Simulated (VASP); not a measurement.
# Cd3SeS2 (P4/mmm) in VASP: relaxation of cell and atoms with PBE

Aim: the relaxation of cell and atoms of Cd3SeS2 with PBE.

All numbers are computed with VASP 6.6.1; they aren't measurements. Logs are shortened: lines on timing, memory, paths and dates and some standing lists are left out, and cuts for length are marked.

## (1) The cell of the first run

Symmetry: P4/mmm, No. 123, tetragonal system. The conventional cell has a = 3.413 Å, b = 3.413 Å, c = 10.687 Å, α = 90.00°, β = 90.00°, γ = 90.00°. Cd (site symmetry 4mm) has 4 S at 2.88 Å and 4 Se at 3.15 Å and 5 Cd at 3.32 to 3.41 Å within 3.8 Å. Within 3.9 Å of Cd (site symmetry 4/mmm) lie 8 S at 2.98 Å and 6 Cd at 3.32 to 3.41 Å. Within 4.1 Å of Se (site symmetry 4/mmm) lie 8 Cd at 3.15 Å and 4 Se at 3.41 Å and 2 S at 3.60 Å. S (site symmetry 4mm) has 8 Cd at 2.88 to 2.98 Å and 5 S at 3.41 to 3.49 Å and 1 Se at 3.60 Å within 3.8 Å.

The cell was generated, and may not be a known phase.

## (2) Relaxation of cell and atoms, PBE

INCAR

```
PREC = Accurate
ENCUT = 600
EDIFF = 1E-7
ISMEAR = 0
SIGMA = 0.1
LREAL = F
LASPH = T
NELM = 100
ALGO = Normal
ISIF = 3
LWAVE = F
LCHARG = F
GGA = PE
IBRION = 2
NSW = 100
EDIFFG = -0.01
```

KPOINTS

```
Automatic mesh
0
Gamma
  12 12 4
```

POSCAR

```
Cd3SeS2
1.0
    3.4129936295      0.0000000000      0.0000000000
    0.0000000000      3.4129936295      0.0000000000
    0.0000000000      0.0000000000     10.6873047845
Cd Se S
3 1 2
Direct
    0.5000000000      0.5000000000      0.1894482752
    0.5000000000      0.5000000000      0.5000000000
    0.5000000000      0.5000000000      0.8105517248
    0.0000000000      0.0000000000      0.0000000000
    0.0000000000      0.0000000000      0.3366271377
    0.0000000000      0.0000000000      0.6633728623
```

Potentials or basis: VASP PAW PBE potentials, release 64 (Cd, Se, S).

Started as:

```console
$ cat potpaw_PBE.64/Cd/POTCAR potpaw_PBE.64/Se/POTCAR potpaw_PBE.64/S/POTCAR > POTCAR
$ mpirun -np 1 vasp_std > vasp.out
```

OUTCAR:

```text
PREC = Accurate
   ENCUT = 600
   EDIFF = 1E-7
   ISMEAR = 0
   LREAL = F
   LASPH = T
   NELM = 100
   ISIF = 3
   GGA = PE
   IBRION = 2
   NSW = 100
   EDIFFG = -0.01

 ion  position               nearest neighbor table
   1  0.500  0.500  0.189-   5 2.88   5 2.88   5 2.88   5 2.88   4 3.15   4 3.15   4 3.15   4 3.15
                             2 3.32
   2  0.500  0.500  0.500-   5 2.98   6 2.98   5 2.98   6 2.98   5 2.98   6 2.98   5 2.98   6 2.98
                             1 3.32   3 3.32
   3  0.500  0.500  0.811-   6 2.88   6 2.88   6 2.88   6 2.88   4 3.15   4 3.15   4 3.15   4 3.15
                             2 3.32
   4  0.000  0.000  0.000-   1 3.15   3 3.15   1 3.15   3 3.15   1 3.15   3 3.15   1 3.15   3 3.15

   5  0.000  0.000  0.337-   1 2.88   1 2.88   1 2.88   1 2.88   2 2.98   2 2.98   2 2.98   2 2.98

   6  0.000  0.000  0.663-   3 2.88   3 2.88   3 2.88   3 2.88   2 2.98   2 2.98   2 2.98   2 2.98

  LATTYP: Found a simple tetragonal cell.
 ALAT       =     3.4129936295
 C/A-ratio  =     3.1313579645

  Lattice vectors:

 A1 = (   3.4129936295,   0.0000000000,   0.0000000000)
 A2 = (   0.0000000000,   3.4129936295,   0.0000000000)
 A3 = (   0.0000000000,   0.0000000000,  10.6873047845)

Analysis of symmetry for initial positions (statically):
=====================================================================
 Subroutine PRICEL returns:
 Original cell was already a primitive cell.

 Routine SETGRP: Setting up the symmetry group for a
 simple tetragonal supercell.

 Subroutine GETGRP returns: Found 16 space group operations
 (whereof 16 operations were pure point group operations)
 out of a pool of 16 trial point group operations.

The static configuration has the point symmetry D_4h.

Analysis of symmetry for dynamics (positions and initial velocities):
=====================================================================
 Subroutine PRICEL returns:
 Original cell was already a primitive cell.

 Routine SETGRP: Setting up the symmetry group for a
 simple tetragonal supercell.

 Subroutine GETGRP returns: Found 16 space group operations
 (whereof 16 operations were pure point group operations)
 out of a pool of 16 trial point group operations.

The dynamic configuration has the point symmetry D_4h.

 Subroutine INISYM returns: Found 16 space group operations
 (whereof 16 operations are pure point group operations),
 and found     1 'primitive' translations

----------------------------------------------------------------------------------------

                                     Primitive cell

  volume of cell :     124.4913

  direct lattice vectors                    reciprocal lattice vectors
     3.412993629  0.000000000  0.000000000     0.292997910  0.000000000  0.000000000
     0.000000000  3.412993629  0.000000000     0.000000000  0.292997910  0.000000000
     0.000000000  0.000000000 10.687304785     0.000000000  0.000000000  0.093568961

  length of vectors
     3.412993629  3.412993629 10.687304785     0.292997910  0.292997910  0.093568961

  position of ions in fractional coordinates (direct lattice)
     0.500000000  0.500000000  0.189448275
     0.500000000  0.500000000  0.500000000
     0.500000000  0.500000000  0.810551725
     0.000000000  0.000000000  0.000000000
     0.000000000  0.000000000  0.336627138
     0.000000000  0.000000000  0.663372862

  ion indices of the primitive-cell ions
   primitive index   ion index
                 1           1
                 2           2
                 3           3
                 4           4
                 5           5
                 6           6

----------------------------------------------------------------------------------------

 KPOINTS: Automatic mesh

Automatic generation of k-mesh.
 Grid dimensions read from file:
 generate k-points for:   12   12    4

 Generating k-lattice:

  Cartesian coordinates                     Fractional coordinates (reciprocal lattice)
     0.024416492  0.000000000  0.000000000     0.083333333  0.000000000  0.000000000
     0.000000000  0.024416492  0.000000000     0.000000000  0.083333333  0.000000000
     0.000000000  0.000000000  0.023392240     0.000000000  0.000000000  0.250000000

  Length of vectors
     0.024416492  0.024416492  0.023392240

  Shift w.r.t. Gamma in fractional coordinates (k-lattice)
     0.000000000  0.000000000  0.000000000

 Subroutine IBZKPT returns following result:
 ===========================================

 Found     84 irreducible k-points:

 Following reciprocal coordinates:
            Coordinates               Weight
  0.000000  0.000000  0.000000      1.000000
  0.083333  0.000000  0.000000      4.000000
  0.166667  0.000000  0.000000      4.000000
  0.250000  0.000000  0.000000      4.000000
  0.333333  0.000000  0.000000      4.000000
  0.416667  0.000000  0.000000      4.000000
[... 16 lines left out ...]
  0.333333  0.333333  0.000000      4.000000
  0.416667  0.333333  0.000000      8.000000
 [... further k-points ...]
   k-points           NKPTS =     84   k-points in BZ     NKDIM =     84   number of bands    NBANDS=     32
   number of dos      NEDOS =    301   number of ions     NIONS =      6
   total plane-waves  NPLWV =  70560
   dimension x,y,z NGX =    28 NGY =   28 NGZ =   90
   dimension x,y,z NGXF=    56 NGYF=   56 NGZF=  180
   ions per type =               3   1   2
   NGX,Y,Z   is equivalent  to a cutoff of  13.64, 13.64, 14.00 a.u.
   NGXF,Y,Z  is equivalent  to a cutoff of  27.28, 27.28, 28.00 a.u.
 SYSTEM =  unknown system
   PREC   = accura    normal or accurate (medium, high low for compatibility)
   ISTART =      0    job   : 0-new  1-cont  2-samecut
   ICHARG =      2    charge: 1-file 2-atom 10-const
   ISPIN  =      1    spin polarized calculation?
   LNONCOLLINEAR =      F non collinear calculations
   LSORBIT =      F    spin-orbit coupling
   LASPH  =      T    aspherical Exc in radial PAW
   ENCUT  =  600.0 eV  44.10 Ry    6.64 a.u.   6.82  6.82 21.35*2*pi/ulx,y,z
   NELM   =    100;   NELMIN=  2; NELMDL= -5     # of ELM steps
   EDIFF  = 0.1E-06   stopping-criterion for ELM
   LREAL  =      F    real-space projection
   EDIFFG = -.1E-01   stopping-criterion for IOM
   NSW    =    100    number of steps for IOM
   IBRION =      2    ionic relax: 0-MD 1-quasi-New 2-CG
   NFREE  =      1    steps in history (QN), initial steepest desc. (CG)
   ISIF   =      3    stress and relaxation
   ISYM   =      2    0-nonsym 1-usesym 2-fastsym
   POTIM  = 0.5000    time-step for ionic-motion
   TEBEG  =    0.0;   TEEND  =   0.0 temperature during run
   PSTRESS=    0.0 pullay stress
   NELECT =      54.0000    total number of electrons
   NUPDOWN=      -1.0000    fix difference up-down
   EMIN   =  10.00;   EMAX   =-10.00  energy-range for DOS
   EFERMI =   0.00;   METHOD = LEGACY
   ISMEAR =     0;   SIGMA  =   0.10  broadening in eV -4-tet -1-fermi 0-gaus
   EFERMI_NEDOS =   21; number of points for ismear=-14 and -15
   IALGO  =     38    algorithm
   IMIX   =      4    mixing-type and parameters
     AMIX     =   0.40;   BMIX     =  1.00
     AMIX_MAG =   1.60;   BMIX_MAG =  1.00
  volume/ion in A,a.u.               =      20.75       140.02
  Fermi-wavevector in a.u.,A,eV,Ry     =   1.239252  2.341847 20.895093  1.535746
  Thomas-Fermi vector in A             =   2.373743
   LORBIT       =      0    0 simple, 1 ext, 2 COOP (PROOUT), +10 PAW based schemes
   GGA     = PE    functional components
   LHFCALC =     F    Hartree Fock is set to
   AEXX    =    0.0000 exact exchange contribution
   IVDW    =     0    specifies the selected vdW correction
   LEPSILON=     F    determine dielectric tensor
   LRPA    =     F    only Hartree local field effects (RPA)
 conjugate gradient relaxation of ions
 non-spin polarized calculation
 Gauss-broadening in eV      SIGMA  =   0.10
  energy-cutoff  :      600.00
  volume of cell :      124.49
 maximum number of plane-waves:      4192
 NGX is ok and might be reduce to    28

--------------------------------------- Ionic step        1  -------------------------------------------

 number of electron      53.9999999 magnetization

 Free energy of the ion-electron system (eV)
  ---------------------------------------------------
  ext. energy  EPLUGINS =         0.00000000
  ---------------------------------------------------
  free energy    TOTEN  =       -14.09883989 eV

  energy without entropy =      -14.08897481  energy(sigma->0) =      -14.09390735

------------------------ aborting loop because EDIFF is reached ----------------------------------------

  FORCE on cell =-STRESS in cart. coord.  units (eV):
  Direction    XX          YY          ZZ          XY          YZ          ZX
  --------------------------------------------------------------------------------------
  -------------------------------------------------------------------------------------
  Total        0.3570020      0.3570020     -0.1297954      0.0000000      0.0000000      0.0000000
  in kB        4.5945403      4.5945403     -1.6704390      0.0000000      0.0000000      0.0000000
  external PRESSURE =       2.5062138 kB  Pullay stress =       0.0000000 kB
[... 145 lines left out ...]
  energy  without entropy=      -14.0900430080  energy(sigma->0) =      -14.09506684

--------------------------------------- Ionic step        5  -------------------------------------------

 number of electron      54.0000007 magnetization

 Free energy of the ion-electron system (eV)
  ---------------------------------------------------
  ext. energy  EPLUGINS =         0.00000000
  ---------------------------------------------------
  free energy    TOTEN  =       -14.10023263 eV

  energy without entropy =      -14.09013566  energy(sigma->0) =      -14.09518414

 E-fermi :   3.5888     XC(G=0): -10.5694

 val. band max:        3.5688827162   @ k =   0.3333   0.0833   0.0000
 cond. band min:       3.5906292655   @ k =   0.3333   0.0833   0.2500
 fundamental gap:      0.0217465493
 Fermi energy:         3.5887513017

 k-point     1 :       0.0000    0.0000    0.0000
  band No.  band energies     occupation
      1      -9.8783      2.00000
      2      -9.3108      2.00000
      3      -9.1211      2.00000
      4      -5.1688      2.00000
      5      -5.1664      2.00000
      6      -5.1423      2.00000
[... 829 lines left out ...]
     31       6.3557      0.00000
     32       6.7422      0.00000

 [... further k-points ...]

------------------------ aborting loop because EDIFF is reached ----------------------------------------

  FORCE on cell =-STRESS in cart. coord.  units (eV):
  Direction    XX          YY          ZZ          XY          YZ          ZX
  --------------------------------------------------------------------------------------
  -------------------------------------------------------------------------------------
  Total       -0.0029357     -0.0029357     -0.0126169      0.0000000      0.0000000      0.0000000
  in kB       -0.0376317     -0.0376317     -0.1617308      0.0000000      0.0000000      0.0000000
  external PRESSURE =      -0.0789981 kB  Pullay stress =       0.0000000 kB
[... 21 lines left out ...]
  FREE ENERGIE OF THE ION-ELECTRON SYSTEM (eV)
  ---------------------------------------------------
  free  energy   TOTEN  =       -14.1002326289 eV

  energy  without entropy=      -14.0901356561  energy(sigma->0) =      -14.09518414

 reached required accuracy - stopping structural energy minimisation
```

Wall time 20 min (1 thread of Intel Xeon Platinum 8259CL at 2.50GHz (Skylake/Cascade Lake), shared host); peak memory 0.52 GiB.

What came out:

```yaml
Free_energy: -14.1002 eV
Relaxed_volume: 20.83 Å³/atom
Relaxed_cell: a = 3.424 Å, b = 3.424 Å, c = 10.659 Å, α = 90.00°, β = 90.00°, γ = 90.00°
Space_group_after_relaxing_to_0.1_Å: P4/mmm (No. 123)
Energy_gained_by_relaxing: 0.2 meV/atom
Ionic_steps: 5
Pressure_after_relaxing: 0.0 GPa
Largest_force_after_relaxing: 0.004 eV/Å
Band_gap_on_the_k_mesh: zero (bands 27 and 28 overlap by 1.05 eV)
```

Forces on the atoms (eV/Å):
```
Cd   0.000  0.000  0.004
Cd   0.000  0.000  0.000
Cd   0.000  0.000 -0.004
Se   0.000  0.000  0.000
S    0.000  0.000  0.003
S    0.000  0.000 -0.003
```

Step by step:
```tsv
step	energy change (eV)	largest force (eV/Å)	pressure (GPa)	volume (Å³)
1	0.0000	0.0104	0.25	124.49
2	-0.0012	0.0105	-0.05	125.08
3	-0.0012	0.0105	-0.11	125.18
4	-0.0013	0.0105	-0.10	125.16
5	-0.0014	0.0044	-0.01	124.99
```

Final structure:
```yaml
crystal:
  lattice:
    - [3.42441, 0.00000, 0.00000]
    - [0.00000, 3.42441, 0.00000]
    - [0.00000, 0.00000, 10.65859]
  atoms:
    - { symbol: Cd, position: [0.50000, 0.50000, 0.18956] }
    - { symbol: Cd, position: [0.50000, 0.50000, 0.50000] }
    - { symbol: Cd, position: [0.50000, 0.50000, 0.81044] }
    - { symbol: Se, position: [0.00000, 0.00000, 0.00000] }
    - { symbol: S, position: [0.00000, 0.00000, 0.33670] }
    - { symbol: S, position: [0.00000, 0.00000, 0.66330] }
```

The gap in the log of VASP goes by the Fermi energy; the results here count the filled bands.